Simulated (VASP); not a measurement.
# PtSe2: single point with PBE

System: PtSe2, a slab with vacuum.

```
CELL_PARAMETERS angstrom
3.70706 0.00000 0.00000
-1.85353 3.21040 0.00000
0.00000 0.00000 25.29762
ATOMIC_POSITIONS crystal
Se 0.66667 0.33333 0.44765
Se 0.33333 0.66667 0.55235
Pt 0.00000 0.00000 0.50000
```

```yaml
Program: VASP 6.6.1
Task: single point
Functional: PBE
Potentials_or_basis: VASP PAW PBE potentials, release 64 (Se, Pt)
Cutoff: 400 eV
k_mesh: 12 × 12 × 1
Occupations: gaussian, width 0.02 eV
Spin: no spin polarisation
Dipole_correction: yes
Further_INCAR_settings: ALGO = Normal; EDIFF = 1e-06; NBANDS = 18; NELMDL = -8
```

* Largest force: 0.076 eV/Å
* Band gap on the k mesh: 1.37 eV (least direct gap 1.66 eV)

Forces on the atoms (eV/Å):
```
Se   0.000  0.000 -0.076
Se   0.000  0.000  0.076
Pt   0.000  0.000  0.000
```

Levels at points of the mesh, in eV from the valence-band top:
```
           k point  band 8  band 9  band 10  band 11  band 12  band 13  band 14  band 15
(0.00, 0.00, 0.00)   -1.31   -0.68     0.00     0.00     2.96     2.96     4.50     5.20
(0.50, 0.00, 0.00)   -2.32   -1.97    -1.80    -1.47     2.40     2.69     4.66     6.15
```

Run time: 3.8 min on 1 thread of Intel Xeon 8481C, with other jobs on the host, peak memory 0.31 GiB.

Caveat: spin-orbit coupling is left out, which moves the levels of the heavy elements.
